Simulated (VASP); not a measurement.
# ZnS (P4_12_12) in VASP: further runs

The runs below take ZnS through single point, relaxation of cell and atoms, with PBE.

All numbers are computed with VASP 6.6.1; they aren't measurements. Logs are shortened: lines on timing, memory, paths and dates and some standing lists are left out, and cuts for length are marked.

**1. The cell of the first run**

Symmetry: P4_12_12, No. 92, tetragonal system. The conventional cell has a = 6.117 Å, b = 6.117 Å, c = 3.339 Å, α = 90.00°, β = 90.00°, γ = 90.00°. Within 2.9 Å of Zn (site symmetry 2) lie 4 S at 2.18 to 2.23 Å. S (site symmetry 2) has 4 Zn at 2.18 to 2.23 Å within 2.9 Å.

The cell was generated, and may not be a known phase.

**2. Single point, PBE**

The input, INCAR:

```
SYSTEM = ZnS
PREC = Accurate ; ENCUT = 520
EDIFF = 1E-6 ; ISMEAR = 0
SIGMA = 0.1 ; LREAL = .False.
LASPH = .True. ; NELM = 60
ALGO = Normal ; ISIF = 2
LWAVE = .False. ; LCHARG = .True.
GGA = PE ; LELF = .True.
LVHAR = .True. ; NBANDS = 46
```

The input, KPOINTS:

```
regular mesh
0
Gamma
  4 4 6
  0 0 0
```

The input, POSCAR:

```
ZnS
1.0
    6.1172113000      0.0000000000      0.0000000000
    0.0000000000      6.1172113000      0.0000000000
    0.0000000000      0.0000000000      3.3394637000
Zn S
4 4
Direct
    0.6692432600      0.6692432600      0.5000000000
    0.1692432600      0.8307567400      0.2500000000
    0.3307567400      0.3307567400      0.0000000000
    0.8307567400      0.1692432600      0.7500000000
    0.8307567400      0.8307567400      0.0000000000
    0.3307567400      0.6692432600      0.7500000000
    0.1692432600      0.1692432600      0.5000000000
    0.6692432600      0.3307567400      0.2500000000
```

Potentials or basis: VASP PAW PBE potentials, release 64 (Zn, S).

Launch:

```
cat potpaw_PBE.64/Zn/POTCAR potpaw_PBE.64/S/POTCAR > POTCAR
mpirun -np 1 vasp_std > vasp.out
```

OUTCAR:

```text
SYSTEM = ZnS
   PREC = Accurate
   ENCUT = 520
   EDIFF = 1E-6
   ISMEAR = 0
   LREAL = .False.
   LASPH = .True.
   NELM = 60
   ISIF = 2
   GGA = PE

 ion  position               nearest neighbor table
   1  0.669  0.669  0.500-   5 2.18   5 2.18   8 2.23   6 2.23
   2  0.169  0.831  0.250-   6 2.18   6 2.18   7 2.23   5 2.23
   3  0.331  0.331  0.000-   7 2.18   7 2.18   8 2.23   6 2.23
   4  0.831  0.169  0.750-   8 2.18   8 2.18   5 2.23   7 2.23
   5  0.831  0.831  0.000-   1 2.18   1 2.18   4 2.23   2 2.23
   6  0.331  0.669  0.750-   2 2.18   2 2.18   3 2.23   1 2.23
   7  0.169  0.169  0.500-   3 2.18   3 2.18   4 2.23   2 2.23
   8  0.669  0.331  0.250-   4 2.18   4 2.18   1 2.23   3 2.23

  LATTYP: Found a simple tetragonal cell.
 ALAT       =     6.1172113000
 C/A-ratio  =     0.5459127593

  Lattice vectors:

 A1 = (   6.1172113000,   0.0000000000,   0.0000000000)
 A2 = (   0.0000000000,   6.1172113000,   0.0000000000)
 A3 = (   0.0000000000,   0.0000000000,   3.3394637000)

Analysis of symmetry for initial positions (statically):
=====================================================================
 Subroutine PRICEL returns:
 Original cell was already a primitive cell.

 Routine SETGRP: Setting up the symmetry group for a
 simple tetragonal supercell.

 Subroutine GETGRP returns: Found  8 space group operations
 (whereof  2 operations were pure point group operations)
 out of a pool of 16 trial point group operations.

The static configuration has the point symmetry C_2 .
 The point group associated with its full space group is D_4 .

Analysis of symmetry for dynamics (positions and initial velocities):
=====================================================================
 Subroutine PRICEL returns:
 Original cell was already a primitive cell.

 Routine SETGRP: Setting up the symmetry group for a
 simple tetragonal supercell.

 Subroutine GETGRP returns: Found  8 space group operations
 (whereof  2 operations were pure point group operations)
 out of a pool of 16 trial point group operations.

The dynamic configuration has the point symmetry C_2 .
 The point group associated with its full space group is D_4 .

 Subroutine INISYM returns: Found  8 space group operations
 (whereof  2 operations are pure point group operations),
 and found     1 'primitive' translations

----------------------------------------------------------------------------------------

                                     Primitive cell

  volume of cell :     124.9636

  direct lattice vectors                    reciprocal lattice vectors
     6.117211300  0.000000000  0.000000000     0.163473183  0.000000000  0.000000000
     0.000000000  6.117211300  0.000000000     0.000000000  0.163473183  0.000000000
     0.000000000  0.000000000  3.339463700     0.000000000  0.000000000  0.299449280

  length of vectors
     6.117211300  6.117211300  3.339463700     0.163473183  0.163473183  0.299449280

  position of ions in fractional coordinates (direct lattice)
     0.669243260  0.669243260  0.500000000
     0.169243260  0.830756740  0.250000000
     0.330756740  0.330756740  0.000000000
     0.830756740  0.169243260  0.750000000
     0.830756740  0.830756740  0.000000000
     0.330756740  0.669243260  0.750000000
     0.169243260  0.169243260  0.500000000
     0.669243260  0.330756740  0.250000000

  ion indices of the primitive-cell ions
   primitive index   ion index
                 1           1
                 2           2
                 3           3
                 4           4
                 5           5
                 6           6
                 7           7
                 8           8

----------------------------------------------------------------------------------------

 KPOINTS: regular mesh

Automatic generation of k-mesh.
 Grid dimensions read from file:
 generate k-points for:    4    4    6

 Generating k-lattice:

  Cartesian coordinates                     Fractional coordinates (reciprocal lattice)
     0.040868296  0.000000000  0.000000000     0.250000000  0.000000000  0.000000000
     0.000000000  0.040868296  0.000000000     0.000000000  0.250000000  0.000000000
     0.000000000  0.000000000  0.049908213     0.000000000  0.000000000  0.166666667

  Length of vectors
     0.040868296  0.040868296  0.049908213

  Shift w.r.t. Gamma in fractional coordinates (k-lattice)
     0.000000000  0.000000000  0.000000000

 Subroutine IBZKPT returns following result:
 ===========================================

 Found     24 irreducible k-points:

 Following reciprocal coordinates:
            Coordinates               Weight
  0.000000  0.000000  0.000000      1.000000
  0.250000  0.000000  0.000000      4.000000
  0.500000  0.000000  0.000000      2.000000
  0.250000  0.250000  0.000000      4.000000
  0.500000  0.250000  0.000000      4.000000
  0.500000  0.500000  0.000000      1.000000
[... 16 lines left out ...]
  0.500000  0.250000  0.500000      4.000000
  0.500000  0.500000  0.500000      1.000000
   k-points           NKPTS =     24   k-points in BZ     NKDIM =     24   number of bands    NBANDS=     46
   number of dos      NEDOS =    301   number of ions     NIONS =      8
   total plane-waves  NPLWV =  64512
   dimension x,y,z NGX =    48 NGY =   48 NGZ =   28
   dimension x,y,z NGXF=    96 NGYF=   96 NGZF=   56
   ions per type =               4   4
   NGX,Y,Z   is equivalent  to a cutoff of  13.04, 13.04, 13.94 a.u.
   NGXF,Y,Z  is equivalent  to a cutoff of  26.09, 26.09, 27.88 a.u.
 SYSTEM =  ZnS
   PREC   = accura    normal or accurate (medium, high low for compatibility)
   ISTART =      0    job   : 0-new  1-cont  2-samecut
   ICHARG =      2    charge: 1-file 2-atom 10-const
   ISPIN  =      1    spin polarized calculation?
   LNONCOLLINEAR =      F non collinear calculations
   LSORBIT =      F    spin-orbit coupling
   LASPH  =      T    aspherical Exc in radial PAW
   ENCUT  =  520.0 eV  38.22 Ry    6.18 a.u.  11.37 11.37  6.21*2*pi/ulx,y,z
   NELM   =     60;   NELMIN=  2; NELMDL= -5     # of ELM steps
   EDIFF  = 0.1E-05   stopping-criterion for ELM
   LREAL  =      F    real-space projection
   EDIFFG = 0.1E-04   stopping-criterion for IOM
   NSW    =      0    number of steps for IOM
   IBRION =     -1    ionic relax: 0-MD 1-quasi-New 2-CG
   NFREE  =      0    steps in history (QN), initial steepest desc. (CG)
   ISIF   =      2    stress and relaxation
   ISYM   =      2    0-nonsym 1-usesym 2-fastsym
   POTIM  = 0.5000    time-step for ionic-motion
   TEBEG  =    0.0;   TEEND  =   0.0 temperature during run
   PSTRESS=    0.0 pullay stress
   NELECT =      72.0000    total number of electrons
   NUPDOWN=      -1.0000    fix difference up-down
   EMIN   =  10.00;   EMAX   =-10.00  energy-range for DOS
   EFERMI =   0.00;   METHOD = LEGACY
   ISMEAR =     0;   SIGMA  =   0.10  broadening in eV -4-tet -1-fermi 0-gaus
   EFERMI_NEDOS =   21; number of points for ismear=-14 and -15
   IALGO  =     38    algorithm
   IMIX   =      4    mixing-type and parameters
     AMIX     =   0.40;   BMIX     =  1.00
     AMIX_MAG =   1.60;   BMIX_MAG =  1.00
  volume/ion in A,a.u.               =      15.62       105.41
  Fermi-wavevector in a.u.,A,eV,Ry     =   1.362253  2.574285 25.248783  1.855733
  Thomas-Fermi vector in A             =   2.488759
   LORBIT       =      0    0 simple, 1 ext, 2 COOP (PROOUT), +10 PAW based schemes
   GGA     = PE    functional components
   LHFCALC =     F    Hartree Fock is set to
   AEXX    =    0.0000 exact exchange contribution
   IVDW    =     0    specifies the selected vdW correction
   LEPSILON=     F    determine dielectric tensor
   LRPA    =     F    only Hartree local field effects (RPA)
 non-spin polarized calculation
 Gauss-broadening in eV      SIGMA  =   0.10
  energy-cutoff  :      520.00
  volume of cell :      124.96
 maximum number of plane-waves:      3392
 NGX is ok and might be reduce to    48

 number of electron      71.9999998 magnetization

 Free energy of the ion-electron system (eV)
  ---------------------------------------------------
  ext. energy  EPLUGINS =         0.00000000
  ---------------------------------------------------
  free energy    TOTEN  =       -23.21747371 eV

  energy without entropy =      -23.21747371  energy(sigma->0) =      -23.21747371

 E-fermi :   5.0733     XC(G=0): -10.8049

 val. band max:        4.6526147160   @ k =   0.0000   0.0000   0.1667
 cond. band min:       6.8538163932   @ k =   0.0000   0.0000   0.5000
 fundamental gap:      2.2012016772
 Fermi energy:         5.0733109281

 k-point     1 :       0.0000    0.0000    0.0000
  band No.  band energies     occupation
      1     -10.5244      2.00000
      2      -8.9319      2.00000
      3      -8.9319      2.00000
      4      -8.6060      2.00000
      5      -3.7841      2.00000
      6      -3.1061      2.00000
[... 38 lines left out ...]
     45      11.6395      0.00000
     46      12.0608      0.00000

 k-point     2 :       0.2500    0.0000    0.0000
  band No.  band energies     occupation
      1     -10.3690      2.00000
      2      -9.3476      2.00000
      3      -8.8388      2.00000
      4      -8.5059      2.00000
      5      -3.6648      2.00000
      6      -3.1623      2.00000
[... 38 lines left out ...]
     45      11.9636      0.00000
     46      12.4121      0.00000

 k-point     3 :       0.5000    0.0000    0.0000
  band No.  band energies     occupation
      1      -9.9367      2.00000
      2      -9.9367      2.00000
      3      -8.6281      2.00000
      4      -8.6281      2.00000
      5      -3.3804      2.00000
      6      -3.3804      2.00000
[... 1018 lines left out ...]
     45      11.9136      0.00000
     46      11.9136      0.00000

 k-point    24 :       0.5000    0.5000    0.5000
  band No.  band energies     occupation
      1      -8.5134      2.00000
      2      -8.5134      2.00000
      3      -8.5134      2.00000
      4      -8.5134      2.00000
      5      -3.1643      2.00000
      6      -3.1643      2.00000
[... 38 lines left out ...]
     45      12.5858      0.00000
     46      12.5858      0.00000

------------------------ aborting loop because EDIFF is reached ----------------------------------------

  FORCE on cell =-STRESS in cart. coord.  units (eV):
  Direction    XX          YY          ZZ          XY          YZ          ZX
  --------------------------------------------------------------------------------------
  -------------------------------------------------------------------------------------
  Total       20.3461537     20.3461537     27.6992393      0.0000000     -0.0000000      0.0000000
  in kB      260.8610343    260.8610343    355.1360281      0.0000000     -0.0000000      0.0000000
  external PRESSURE =     292.2860323 kB  Pullay stress =       0.0000000 kB

 VOLUME and BASIS-vectors are now :
 -----------------------------------------------------------------------------
  energy-cutoff  :      520.00
  volume of cell :      124.96
      direct lattice vectors                 reciprocal lattice vectors
     6.117211300  0.000000000  0.000000000     0.163473183  0.000000000  0.000000000
     0.000000000  6.117211300  0.000000000     0.000000000  0.163473183  0.000000000
     0.000000000  0.000000000  3.339463700     0.000000000  0.000000000  0.299449280

 POSITION                                       TOTAL-FORCE (eV/Angst)
 -----------------------------------------------------------------------------------
      4.09390      4.09390      1.66973        -0.194373     -0.194373     -0.000000
      1.03530      5.08191      0.83487        -0.194373      0.194373      0.000000
      2.02331      2.02331      0.00000         0.194373      0.194373     -0.000000
      5.08191      1.03530      2.50460         0.194373     -0.194373      0.000000
      5.08191      5.08191      0.00000         0.127041      0.127041     -0.000000
      2.02331      4.09390      2.50460         0.127041     -0.127041     -0.000000
      1.03530      1.03530      1.66973        -0.127041     -0.127041     -0.000000
      4.09390      2.02331      0.83487        -0.127041      0.127041     -0.000000
 -----------------------------------------------------------------------------------
    total drift:                               -0.000000      0.000000      0.000000

  FREE ENERGIE OF THE ION-ELECTRON SYSTEM (eV)
  ---------------------------------------------------
  free  energy   TOTEN  =       -23.2174737115 eV

  energy  without entropy=      -23.2174737114  energy(sigma->0) =      -23.21747371
```

Wall time 1.9 min (1 thread of Intel Xeon Platinum 8259CL at 2.50GHz (Skylake/Cascade Lake), shared host); peak memory 0.29 GiB.

What came out:

```
Free energy            : -23.2175 eV
Pressure               : 29.2 GPa
Largest force          : 0.275 eV/Å
Band gap on the k mesh : 2.20 eV (least direct gap 3.03 eV)
```

Forces in eV/Å, atoms in the order of the input:
```
Zn  -0.194 -0.194  0.000
Zn  -0.194  0.194  0.000
Zn   0.194  0.194  0.000
Zn   0.194 -0.194  0.000
S    0.127  0.127  0.000
S    0.127 -0.127  0.000
S   -0.127 -0.127  0.000
S   -0.127  0.127  0.000
```

Stress tensor (GPa, compression positive):
```
26.09  0.00  0.00
 0.00 26.09  0.00
 0.00  0.00 35.51
```

Caveat: the stress differs along the axes, from 26 to 36 GPa. A k mesh can miss the band edges.

[end of part 1 of 2]
